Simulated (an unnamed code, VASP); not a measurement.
# SrPb2: VASP beside the unnamed code

INCAR

```
SYSTEM = SrPb2
ALGO = Normal ; EDIFF = 1E-6
EDIFFG = -0.04 ; ENCUT = 600
GGA = PE ; IBRION = 2
ISIF = 3 ; ISMEAR = 0
LASPH = .TRUE. ; LCHARG = .FALSE.
LREAL = .FALSE. ; LWAVE = .FALSE.
NELM = 60 ; NSW = 90
PREC = Accurate ; SIGMA = 0.1
```

Contents of KPOINTS:

```
k-points
0
G
  4 4 4
  0 0 0
```

POSCAR

```
SrPb2
1.0
    0.0000000000      4.5645940613      4.5645940613
    4.5645940613      0.0000000000      4.5645940613
    4.5645940613      4.5645940613      0.0000000000
Sr Pb
2 4
Direct
    0.0000000000      0.0000000000      0.0000000000
    0.2500000000      0.2500000000      0.2500000000
    0.6250000000      0.6250000000      0.6250000000
    0.1250000000      0.6250000000      0.6250000000
    0.6250000000      0.6250000000      0.1250000000
    0.6250000000      0.1250000000      0.6250000000
```

Input for the unnamed code:

```yaml
crystal:
  lattice:
    - [0.0, 4.5645940613, 4.5645940613]
    - [4.5645940613, 0.0, 4.5645940613]
    - [4.5645940613, 4.5645940613, 0.0]
  atoms:
    - { symbol: Sr, position: [0.0, 0.0, 0.0] }
    - { symbol: Sr, position: [0.25, 0.25, 0.25] }
    - { symbol: Pb, position: [0.625, 0.625, 0.625] }
    - { symbol: Pb, position: [0.125, 0.625, 0.625] }
    - { symbol: Pb, position: [0.625, 0.625, 0.125] }
    - { symbol: Pb, position: [0.625, 0.125, 0.625] }
basis:
  ecutwfc: 420
kpoints:
  mp_grid: { grid: [4, 4, 4] }
hamiltonian:
  xc: pbe
scf:
  occupations: { method: gaussian, width: 0.1 }
  lower_state_search: "off"
output:
  forces: true
  stress: true
  eigenvalues: true
relax:
  adjacent_minimum: "off"
  f_tol: 0.04
  max_steps: 70
  cell: { stress_tol: 0.4 }
```

Alike in both runs: task relaxation of cell and atoms; functional PBE; k mesh 4 × 4 × 4; occupations gaussian, width 0.1 eV; no spin polarisation.

```csv
,VASP,unnamed code
version,VASP 6.6.1,unnamed code
potentials or method,"VASP PAW PBE potentials, release 64 (Sr_sv, Pb_d)","scalar-relativistic, plane waves, PAW"
plane-wave cutoff (eV),600,420
valence electrons in the cell,76,76
```

```csv
,VASP,unnamed code,unnamed code less VASP
"gap on the k mesh at the Fermi level, each at its own relaxed structure (eV)",none,none,-
relaxed volume (Å³/atom),35.99,35.85,-0.138
relaxed length of the cell vector where the two differ most in proportion (Å),6.734,6.726,-0.0086
```

A gap of «none» marks a metal or a gap that the smearing closes.

Spin-orbit coupling is off throughout.

Run times:

- unnamed code: 20 s of wall time on 1 thread of an Intel Xeon Platinum 8259CL (Skylake/Cascade Lake), started by `dft run input.yaml --threads 1 --pin off --max-ram 2560MiB --backend cpu --events-out ev --progress --plain --runs-dir out`.

Each time is that of a single run on a shared host, so it is rough. The unnamed code's time covers its whole relaxation, of 3 steps. The unnamed code was a development build. These times show the scale of the cost.
